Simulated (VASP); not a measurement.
Write the native input for VASP 6.6.1 that does the following.

| Property | Result |
| --- | --- |
| Task | single point |
| Functional | PBE |
| Potentials or basis | VASP PAW PBE potentials, release 64 (Au) |
| Cutoff | 400 eV |
| k mesh | 16 × 16 × 1 |
| Occupations | gaussian, width 0.05 eV |
| Spin | no spin polarisation |
| Dipole correction | yes |
| Further INCAR settings | ALGO = Normal; EDIFF = 1e-06; NBANDS = 48; NELMDL = -8 |

The structure of Au lies in POSCAR:

```
Au
1.0
    2.8835814537      0.0000000000      0.0000000000
   -1.4417907268      2.4972547928      0.0000000000
    0.0000000000      0.0000000000     52.0532127667
Au
7
Direct
    0.0000000000      0.0000000000      0.1660148577
    0.3333333333      0.6666666667      0.2141977306
    0.6666666667      0.3333333333      0.2613819815
    0.0000000000      0.0000000000      0.3085938857
    0.3333333333      0.6666666667      0.3558057900
    0.6666666667      0.3333333333      0.4029900409
    0.0000000000      0.0000000000      0.4511729138
```

One way to write it, as run:

INCAR

```
SYSTEM = Au
PREC = Accurate ; ENCUT = 400
EDIFF = 1E-6 ; ISMEAR = 0
SIGMA = 0.05 ; LREAL = .FALSE.
LASPH = .TRUE. ; NELM = 120
ALGO = Normal ; ISIF = 2
LWAVE = .FALSE. ; LCHARG = .FALSE.
LDIPOL = .TRUE. ; IDIPOL = 3
DIPOL = 0.5 0.5 0.309 ; GGA = PE
NBANDS = 48 ; GGA_COMPAT = .FALSE.
NELMDL = -8
```

KPOINTS

```
regular mesh
0
G
  16 16 1
  0 0 0
```

Potentials or basis: VASP PAW PBE potentials, release 64 (Au).

Launch:

```bash
$ cat potpaw_PBE.64/Au/POTCAR > POTCAR
$ mpirun -np 1 vasp_std > vasp.out
```

Results of the run:

```yaml
Largest_force: 0.007 eV/Å
Band_gap_on_the_k_mesh: zero (an odd number of electrons rules out a gap without spin polarisation)
```

Caveat: spin-orbit coupling is left out, which moves the levels of the heavy elements.

It took 7.3 min on 1 thread of Oxide Virtual Turin-like Processor (shared host), peak memory 0.46 GiB.
